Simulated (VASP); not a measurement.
# HgTe (P3_121) in VASP: a series of runs, part 2 of 2

VASP 6.6.1. Earlier steps stand in the parts before.

**4. Relaxation of cell and atoms, PBE**

INCAR

```
SYSTEM = HgTe
PREC = Accurate ; ENCUT = 600
EDIFF = 1E-6 ; ISMEAR = 0
SIGMA = 0.02 ; LREAL = .False.
LASPH = .True. ; NELM = 80
ALGO = Normal ; ISIF = 3
LWAVE = .False. ; LCHARG = .False.
GGA = PE ; IBRION = 2
NSW = 80 ; EDIFFG = -0.01
```

KPOINTS

```
regular mesh
0
Gamma
  3 3 2
  0 0 0
```

POSCAR

```
HgTe
1.0
    4.6554375016      0.0000000000      0.0000000000
   -2.3277187508      4.0317271421      0.0000000000
    0.0000000000      0.0000000000     10.4231886400
Hg Te
3 3
Direct
    0.3161415300      0.3161415300      0.0000000000
    0.0000000000      0.6838584700      0.6666666667
    0.6838584700      0.0000000000      0.3333333333
    0.4855709500      0.4855709500      0.5000000000
    0.0000000000      0.5144290500      0.1666666667
    0.5144290500      0.0000000000      0.8333333333
```

Potentials or basis: VASP PAW PBE potentials, release 64 (Hg, Te).

Command:

```bash
cat potpaw_PBE.64/Hg/POTCAR potpaw_PBE.64/Te/POTCAR > POTCAR
mpirun -np 1 vasp_std > vasp.out
```

OUTCAR:

```text
SYSTEM = HgTe
   PREC = Accurate
   ENCUT = 600
   EDIFF = 1E-6
   ISMEAR = 0
   LREAL = .False.
   LASPH = .True.
   NELM = 80
   ISIF = 3
   GGA = PE
   IBRION = 2
   NSW = 80
   EDIFFG = -0.01

 ion  position               nearest neighbor table
   1  0.316  0.316  0.000-   6 2.72   5 2.72   6 3.33   5 3.33   5 3.69   6 3.69
   2  0.000  0.684  0.667-   6 2.72   4 2.72   6 3.33   4 3.33   6 3.69   4 3.69
   3  0.684  0.000  0.333-   5 2.72   4 2.72   5 3.33   4 3.33   5 3.69   4 3.69
   4  0.486  0.486  0.500-   3 2.72   2 2.72   3 3.33   2 3.33   2 3.69   3 3.69
   5  0.000  0.514  0.167-   3 2.72   1 2.72   3 3.33   1 3.33   3 3.69   1 3.69
   6  0.514  0.000  0.833-   2 2.72   1 2.72   2 3.33   1 3.33   2 3.69   1 3.69

  LATTYP: Found a hexagonal cell.
 ALAT       =     4.6554375016
 C/A-ratio  =     2.2389278422

  Lattice vectors:

 A1 = (   4.6554375016,   0.0000000000,   0.0000000000)
 A2 = (  -2.3277187508,   4.0317271421,   0.0000000000)
 A3 = (   0.0000000000,   0.0000000000,  10.4231886400)

Analysis of symmetry for initial positions (statically):
=====================================================================
 Subroutine PRICEL returns:
 Original cell was already a primitive cell.

[... 163 lines left out ...]

------------------------ aborting loop because EDIFF is reached ----------------------------------------

  FORCE on cell =-STRESS in cart. coord.  units (eV):
  Direction    XX          YY          ZZ          XY          YZ          ZX
  --------------------------------------------------------------------------------------
  -------------------------------------------------------------------------------------
  Total        2.2011169      2.2011169      0.9597720      0.0000000     -0.0000000      0.0000000
  in kB       18.0260867     18.0260867      7.8600706      0.0000000     -0.0000000      0.0000000
  external PRESSURE =      14.6374147 kB  Pullay stress =       0.0000000 kB
[... 101 lines left out ...]
  FREE ENERGIE OF THE ION-ELECTRON SYSTEM (eV)
  ---------------------------------------------------
  free  energy   TOTEN  =       -10.4761572861 eV

  energy  without entropy=      -10.4761572861  energy(sigma->0) =      -10.47615729

[... ionic steps 4 to 46 ...]

--------------------------------------- Ionic step       47  -------------------------------------------

 number of electron      53.9999999 magnetization

------------------------ aborting loop because EDIFF is reached ----------------------------------------
[... 75 lines left out ...]
--------------------------------------- Ionic step       49  -------------------------------------------

 number of electron      54.0000000 magnetization

 Free energy of the ion-electron system (eV)
  ---------------------------------------------------
  ext. energy  EPLUGINS =         0.00000000
  ---------------------------------------------------
  free energy    TOTEN  =       -10.50823573 eV

  energy without entropy =      -10.50823573  energy(sigma->0) =      -10.50823573

 E-fermi :   2.5790     XC(G=0):  -8.7298

 val. band max:        2.4932853500   @ k =   0.0000   0.0000   0.5000
 cond. band min:       3.3216260132   @ k =   0.0000   0.0000   0.0000
 fundamental gap:      0.8283406632
 Fermi energy:         2.5790480257

 k-point     1 :       0.0000    0.0000    0.0000
  band No.  band energies     occupation
      1      -9.0085      2.00000
      2      -8.1837      2.00000
      3      -8.1837      2.00000
      4      -4.5328      2.00000
      5      -4.5328      2.00000
      6      -4.2670      2.00000
[... 232 lines left out ...]
  FREE ENERGIE OF THE ION-ELECTRON SYSTEM (eV)
  ---------------------------------------------------
  free  energy   TOTEN  =       -10.5082357304 eV

  energy  without entropy=      -10.5082357304  energy(sigma->0) =      -10.50823573

 reached required accuracy - stopping structural energy minimisation
```

Wall time 27 min (1 thread of Intel Xeon Platinum 8488C (Sapphire Rapids), shared host); peak memory 0.38 GiB.

Results:

* Free energy: -10.5082 eV
* Relaxed volume: 35.13 Å³/atom
* Relaxed cell: a = 4.872 Å, b = 4.872 Å, c = 10.255 Å, α = 90.00°, β = 90.00°, γ = 120.00°
* Space group after relaxing (to 0.05 Å): P3_121 (No. 152)
* Energy gained by relaxing: 11.6 meV/atom
* Ionic steps: 49
* Pressure after relaxing: 0.0 GPa
* Largest force after relaxing: 0.005 eV/Å
* Band gap on the k mesh: 0.83 eV, indirect (least direct gap 0.86 eV)

Forces in eV/Å, atoms in the order of the input:
```
Hg   0.001  0.002  0.000
Hg   0.001 -0.002  0.000
Hg  -0.002  0.000  0.000
Te   0.003  0.005  0.000
Te   0.003 -0.005  0.000
Te  -0.005  0.000  0.000
```

Step by step:
```csv
step,energy change (eV),largest force (eV/Å),pressure (GPa),volume (Å³)
1,0.0000,0.1761,1.46,195.64
3,-0.0375,0.0889,-0.10,202.94
5,-0.0601,0.0520,0.02,203.94
7,-0.0615,0.0398,0.07,204.23
9,-0.0626,0.0635,-0.25,207.41
11,-0.0630,0.0524,-0.16,206.73
13,-0.0644,0.0406,-0.05,207.56
15,-0.0646,0.0441,-0.05,207.90
17,-0.0648,0.0418,-0.01,207.70
19,-0.0653,0.0361,0.20,206.31
21,-0.0654,0.0291,0.14,206.65
23,-0.0661,0.0216,0.10,206.66
25,-0.0664,0.0234,0.05,206.68
27,-0.0667,0.0284,0.01,207.25
29,-0.0668,0.0328,-0.09,208.14
31,-0.0672,0.0267,-0.04,208.55
33,-0.0673,0.0287,-0.04,208.69
35,-0.0675,0.0246,0.05,208.28
37,-0.0678,0.0212,0.02,208.43
39,-0.0681,0.0271,-0.05,208.75
41,-0.0683,0.0244,0.01,208.48
43,-0.0684,0.0229,0.03,208.50
45,-0.0691,0.0164,0.03,209.28
47,-0.0690,0.0071,0.00,212.43
49,-0.0696,0.0054,0.01,210.78
```

Final structure:
```
CELL_PARAMETERS angstrom
4.87173 0.00000 0.00000
-2.43587 4.21904 0.00000
0.00000 0.00000 10.25495
ATOMIC_POSITIONS crystal
Hg 0.29469 0.29469 0.00000
Hg 0.00000 0.70531 0.66667
Hg 0.70531 0.00000 0.33333
Te 0.49920 0.49920 0.50000
Te 0.00000 0.50080 0.16667
Te 0.50080 0.00000 0.83333
```

Caveat: the k points lie up to 0.50 Å⁻¹ apart in the final cell; spin-orbit coupling is left out, which moves the levels of the heavy elements. Expect the measured gap to be larger: semilocal functionals such as PBE lack the derivative discontinuity.

**5. Summary**

| task | cell | k mesh | cutoff (eV) | gap on the mesh (eV) | pressure (GPa) | relaxed volume (Å³/atom) | largest force (eV/Å) |
| --- | --- | --- | --- | --- | --- | --- | --- |
| relaxation of cell and atoms | relaxed from a = 4.655, b = 4.655, c = 10.423 Å, angles 90.0, 90.0, 120.0°, 6 atoms | 3 × 3 × 1 | 600 | 0.95 | 0.0 | 36.46 | 0.01 |
| single point | a = 4.761, b = 4.761, c = 10.431 Å, angles 90.0, 90.0, 120.0°, 6 atoms | 6 × 6 × 2 | 520 | 0.70 | 0.1 | - | 0.03 |
| relaxation of cell and atoms | relaxed from a = 4.655, b = 4.655, c = 10.423 Å, angles 90.0, 90.0, 120.0°, 6 atoms | 3 × 3 × 2 | 600 | 0.83 | 0.0 | 35.13 | 0.01 |

Alike in all rows: level PBE; potentials or basis VASP PAW PBE potentials, release 64 (Hg, Te); no spin polarisation; smearing gaussian 0.02 eV.

Caveats: some runs use coarse meshes; spin-orbit coupling is left out, which moves the levels of the heavy elements.

Absolute energies hang on the potentials; compare differences alone.
